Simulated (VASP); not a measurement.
# Cd2TeO in VASP: notebook, part 2 of 2

VASP 6.6.1. The steps go on from the part before.

**3. Single point, PBE**

The input, INCAR:

```
SYSTEM = Cd2TeO
PREC = Accurate ; ENCUT = 600
EDIFF = 1E-6 ; ISMEAR = 0
SIGMA = 0.2 ; LREAL = .False.
LASPH = .True. ; NELM = 120
ALGO = Normal ; ISIF = 2
LWAVE = .False. ; LCHARG = .False.
GGA = PE ; NBANDS = 46
GGA_COMPAT = .False.
```

The input, KPOINTS:

```
regular mesh
0
Gamma
  4 4 4
  0 0 0
```

The input, POSCAR:

```
Cd2TeO
1.0
    5.8860247851      0.0039464490     -0.0010552071
    0.0040123624      5.8725967496      0.0021040584
   -2.9459725123     -2.9364748767      5.6888670784
Cd Te O
4 2 2
Direct
    0.1254731445      0.2161639228      0.7501960846
    0.6252600553      0.5335098216      0.7502277916
    0.4656559758      0.8753061517      0.2497941877
    0.7842135274      0.3752361621      0.2503949886
   -0.0006077541     -0.0000366736     -0.0004610171
    0.2500037675      0.7497915139      0.4997817069
    0.4999849565      0.5002023272      0.0000833598
    0.7500163272      0.2498267742      0.4999828978
```

Potentials or basis: VASP PAW PBE potentials, release 64 (Cd, Te, O).

Launch:

```bash
cat potpaw_PBE.64/Cd/POTCAR potpaw_PBE.64/Te/POTCAR potpaw_PBE.64/O/POTCAR > POTCAR
mpirun -np 1 vasp_std > vasp.out
```

OUTCAR:

```text
SYSTEM = Cd2TeO
   PREC = Accurate
   ENCUT = 600
   EDIFF = 1E-6
   ISMEAR = 0
   LREAL = .False.
   LASPH = .True.
   NELM = 120
   ISIF = 2
   GGA = PE

 ion  position               nearest neighbor table
   1  0.125  0.216  0.750-   7 2.25   8 2.25   6 2.86   5 2.86   2 3.48   2 3.48   4 3.76   3 3.76
                             4 3.76   3 3.77
   2  0.625  0.534  0.750-   7 2.25   8 2.25   6 2.86   5 2.86   1 3.48   1 3.48   4 3.76   3 3.76
                             4 3.76   3 3.77
   3  0.466  0.875  0.250-   7 2.25   8 2.25   5 2.86   6 2.87   4 3.48   4 3.48   2 3.76   1 3.76
                             2 3.77   1 3.77
   4  0.784  0.375  0.250-   8 2.25   7 2.25   5 2.86   6 2.86   3 3.48   3 3.48   1 3.76   2 3.76
                             1 3.76   2 3.76
   5  0.999  1.000  1.000-   3 2.86   1 2.86   4 2.86   2 2.86
   6  0.250  0.750  0.500-   1 2.86   2 2.86   4 2.86   3 2.87
   7  0.500  0.500  0.000-   4 2.25   3 2.25   1 2.25   2 2.25
   8  0.750  0.250  0.500-   4 2.25   3 2.25   2 2.25   1 2.25

  LATTYP: Found a triclinic cell.
 ALAT       =     7.0488766198
 B/A-ratio  =     1.6142691026
 C/A-ratio  =     0.8331254488
 COS(alpha) =     0.0006739716
 COS(beta)  =     0.4176718786
 COS(gamma) =     0.8072705372

  Lattice vectors:

 A1 = (  -2.9440646352,  -2.9400683219,  -5.6899159297)
 A2 = (   0.0019078771,  -0.0035934452, -11.3787830081)
 A3 = (  -0.0040123624,  -5.8725967496,  -0.0021040584)

Analysis of symmetry for initial positions (statically):
=====================================================================
 Subroutine PRICEL returns:
 Original cell was already a primitive cell.

 Routine SETGRP: Setting up the symmetry group for a
 triclinic supercell.

 Subroutine GETGRP returns: Found  1 space group operations
 (whereof  1 operations were pure point group operations)
 out of a pool of  2 trial point group operations.

The static configuration has the point symmetry C_1 .
[... 148 lines left out ...]
  Thomas-Fermi vector in A             =   2.307599
   LORBIT       =      0    0 simple, 1 ext, 2 COOP (PROOUT), +10 PAW based schemes
   GGA     = PE    functional components
   LHFCALC =     F    Hartree Fock is set to
   AEXX    =    0.0000 exact exchange contribution
   IVDW    =     0    specifies the selected vdW correction
   LEPSILON=     F    determine dielectric tensor
   LRPA    =     F    only Hartree local field effects (RPA)
 non-spin polarized calculation
 Gauss-broadening in eV      SIGMA  =   0.20
  energy-cutoff  :      600.00
  volume of cell :      196.66
 maximum number of plane-waves:      6620
   NGX = 23   NGY = 23   NGZ = 29

 number of electron      72.0000011 magnetization

 Free energy of the ion-electron system (eV)
  ---------------------------------------------------
  ext. energy  EPLUGINS =         0.00000000
  ---------------------------------------------------
  free energy    TOTEN  =       -24.39545074 eV

  energy without entropy =      -24.38657857  energy(sigma->0) =      -24.39101465

 E-fermi :   2.1843     XC(G=0):  -9.3476

 val. band max:        2.0253486815   @ k =  -0.2500   0.2500  -0.0000
 cond. band min:       3.2459458792   @ k =  -0.0000   0.0000   0.2500
 fundamental gap:      1.2205971977
 Fermi energy:         2.1843136255

 k-point     1 :       0.0000    0.0000    0.0000
  band No.  band energies     occupation
      1     -15.2740      2.00000
      2     -15.0998      2.00000
      3      -8.7108      2.00000
      4      -8.0461      2.00000
      5      -5.9209      2.00000
      6      -5.9206      2.00000
[... 1165 lines left out ...]
     45       8.5208      0.00000
     46       8.9888      0.00000

 [... further k-points ...]

------------------------ aborting loop because EDIFF is reached ----------------------------------------

  FORCE on cell =-STRESS in cart. coord.  units (eV):
  Direction    XX          YY          ZZ          XY          YZ          ZX
  --------------------------------------------------------------------------------------
  -------------------------------------------------------------------------------------
  Total        0.3345242      0.3807058      0.3808320     -0.0229025     -0.0167050      0.0100908
  in kB        2.7253376      3.1015748      3.1026028     -0.1865846     -0.1360940      0.0822086
  external PRESSURE =       2.9765051 kB  Pullay stress =       0.0000000 kB

 VOLUME and BASIS-vectors are now :
 -----------------------------------------------------------------------------
  energy-cutoff  :      600.00
  volume of cell :      196.66
      direct lattice vectors                 reciprocal lattice vectors
     5.886024785  0.003946449 -0.001055207     0.169909809 -0.000147586  0.087911396
     0.004012362  5.872596750  0.002104058    -0.000098404  0.170251022  0.087829078
    -2.945972512 -2.936474877  5.688867078     0.000031552 -0.000062996  0.175765746

 POSITION                                       TOTAL-FORCE (eV/Angst)
 -----------------------------------------------------------------------------------
     -1.47065     -0.93299      4.26809        -0.000624     -0.047606     -0.003053
      1.47229      0.93253      4.26841        -0.001596      0.049453     -0.001236
      2.00849      4.40864      1.42240        -0.047743     -0.001753      0.003635
      3.87975      1.47143      1.42443         0.048691     -0.000381      0.001102
      2.94185      2.94120      5.68729         0.001185     -0.000816      0.000135
      0.00219      2.93661      2.84451         0.000178      0.001365      0.000156
      2.94469      2.93921      0.00100         0.000064     -0.001212     -0.000881
      2.94268      0.00190      2.84407        -0.000154      0.000950      0.000142
 -----------------------------------------------------------------------------------
    total drift:                                0.000073      0.000012      0.000060

  FREE ENERGIE OF THE ION-ELECTRON SYSTEM (eV)
  ---------------------------------------------------
  free  energy   TOTEN  =       -24.3954507357 eV

  energy  without entropy=      -24.3865785689  energy(sigma->0) =      -24.39101465
```

OSZICAR:

```text
N       E                     dE             d eps       ncg     rms          rms(c)
DAV:   1     0.571361931601E+03    0.57136E+03   -0.37613E+04  3312   0.161E+03
DAV:   2     0.134746393070E+02   -0.55789E+03   -0.53831E+03  3536   0.387E+02
DAV:   3    -0.288280322672E+02   -0.42303E+02   -0.41861E+02  3902   0.102E+02
DAV:   4    -0.294716148754E+02   -0.64358E+00   -0.64290E+00  3630   0.118E+01
DAV:   5    -0.294784787613E+02   -0.68639E-02   -0.68636E-02  3794   0.123E+00    0.172E+01
DAV:   6    -0.248624560047E+02    0.46160E+01   -0.23205E+01  4948   0.381E+01    0.126E+01
DAV:   7    -0.244393551236E+02    0.42310E+00   -0.42573E+00  3488   0.118E+01    0.796E+00
DAV:   8    -0.244408704507E+02   -0.15153E-02   -0.14705E+00  3554   0.516E+00    0.200E+00
DAV:   9    -0.243927385418E+02    0.48132E-01   -0.20499E-01  3996   0.251E+00    0.738E-01
DAV:  10    -0.243954367540E+02   -0.26982E-02   -0.38632E-02  3506   0.104E+00    0.254E-01
DAV:  11    -0.243952996764E+02    0.13708E-03   -0.20322E-03  3666   0.268E-01    0.148E-01
DAV:  12    -0.243954491731E+02   -0.14950E-03   -0.10207E-03  3716   0.133E-01    0.860E-02
DAV:  13    -0.243954497854E+02   -0.61228E-06   -0.31906E-05  3812   0.441E-02    0.305E-02
DAV:  14    -0.243954507357E+02   -0.95029E-06   -0.81416E-06  3572   0.201E-02
   1 F= -.24395451E+02 E0= -.24391015E+02  d E =-.887217E-02
```

Wall time 6.9 min (1 thread of Oxide Virtual Turin-like, shared host); peak memory 0.52 GiB.

Results:

```yaml
Free_energy: -24.3955 eV
Pressure: 0.3 GPa
Largest_force: 0.049 eV/Å
Band_gap_on_the_k_mesh: zero (bands 36 and 37 overlap by 0.08 eV)
```

Forces on the atoms (eV/Å):
```
Cd  -0.001 -0.048 -0.003
Cd  -0.002  0.049 -0.001
Cd  -0.048 -0.002  0.004
Cd   0.049  0.000  0.001
Te   0.001 -0.001  0.000
Te   0.000  0.001  0.000
O    0.000 -0.001 -0.001
O    0.000  0.001  0.000
```

Caveat: semilocal functionals underestimate gaps, and a narrow one can read as zero; spin-orbit coupling is left out, which moves the levels of the heavy elements.

**4. Single point, PBE**

The input, INCAR:

```
  ALGO = Normal
  EDIFF = 1E-6
  ENCUT = 600
  GGA = PE
  GGA_COMPAT = False
  ISIF = 2
  ISMEAR = 0
  LASPH = True
  LCHARG = False
  LREAL = False
  LWAVE = False
  NBANDS = 46
  NELM = 120
  PREC = Accurate
  SIGMA = 0.1
```

The input, KPOINTS:

```
k-points
0
Gamma
  8 8 8
```

The input, POSCAR:

```
Cd2TeO
1.0
   -2.9417843780      2.9417843780      5.6787427262
    2.9417843780     -2.9417843780      5.6787427262
    2.9417843780      2.9417843780     -5.6787427262
Cd Te O
4 2 2
Direct
    0.2155501339      0.1250000000      0.5905501339
    0.5344498661      0.6250000000      0.4094498661
    0.8750000000      0.4655501339      0.0905501339
    0.3750000000      0.7844498661      0.9094498661
    0.0000000000      0.0000000000      0.0000000000
    0.7500000000      0.2500000000      0.5000000000
    0.5000000000      0.5000000000      0.0000000000
    0.2500000000      0.7500000000      0.5000000000
```

Launch:

```bash
cat potpaw_PBE.64/Cd/POTCAR potpaw_PBE.64/Te/POTCAR potpaw_PBE.64/O/POTCAR > POTCAR
mpirun -np 1 vasp_std > vasp.out
```

It took 13 min on 1 thread of Oxide Virtual Turin-like, shared host; peak memory 0.76 GiB.

The run converged. Its results:

```
Free energy            : -24.3923 eV
Pressure               : 0.3 GPa
Largest force          : 0.043 eV/Å
Band gap on the k mesh : zero (bands 36 and 37 overlap by 0.08 eV)
```

Forces on the atoms (eV/Å):
```
Cd   0.000 -0.043  0.000
Cd   0.000  0.043  0.000
Cd  -0.043  0.000  0.000
Cd   0.043  0.000  0.000
Te   0.000  0.000  0.000
Te   0.000  0.000  0.000
O    0.000  0.000  0.000
O    0.000  0.000  0.000
```

Levels at points of the mesh, in eV from the Fermi level:
```
           k point  band 33  band 34  band 35  band 36  band 37  band 38  band 39  band 40
(0.00, 0.00, 0.00)    -1.66    -0.60    -0.60    -0.46    -0.19     2.58     2.99     4.23
(0.50, 0.00, 0.00)    -1.75    -1.09    -0.97    -0.31     2.23     2.34     3.54     3.56
(0.50, 0.50, 0.00)    -1.24    -1.24    -0.32    -0.32     1.63     1.63     4.15     4.15
(0.50, 0.50, 0.50)    -1.44    -1.44    -0.58    -0.58     1.84     1.84     3.26     3.26
```

Caveat: semilocal functionals underestimate gaps, and a narrow one can read as zero; spin-orbit coupling is left out, which moves the levels of the heavy elements.

**5. The runs side by side**

```tsv
cell	k mesh	smearing	gap on the mesh (eV)	pressure (GPa)	largest force (eV/Å)
a = 7.086 Å, angles 131.2, 131.2, 71.4°, 8 atoms, atomic positions A	3 × 3 × 3	gaussian 0.15 eV	none	0.3	0.08
a = 5.886, b = 5.873, c = 7.047 Å, angles 114.6, 114.7, 89.9°, 8 atoms, atomic positions B	4 × 4 × 4	gaussian 0.2 eV	none	0.3	0.05
a = 7.040 Å, angles 130.6, 130.6, 72.5°, 8 atoms, atomic positions C	8 × 8 × 8	gaussian 0.1 eV	none	0.3	0.04
```

Alike in all rows: task single point; level PBE; potentials or basis VASP PAW PBE potentials, release 64 (Cd, Te, O); no spin polarisation; cutoff (eV) 600.

Caveats: some runs use coarse meshes; semilocal functionals underestimate gaps, and a narrow one can read as zero; spin-orbit coupling is left out, which moves the levels of the heavy elements.

Total energies depend on the potentials used, so only differences within one code and one set of settings carry meaning.

The gap in the log of VASP goes by the Fermi energy; the results here count the filled bands.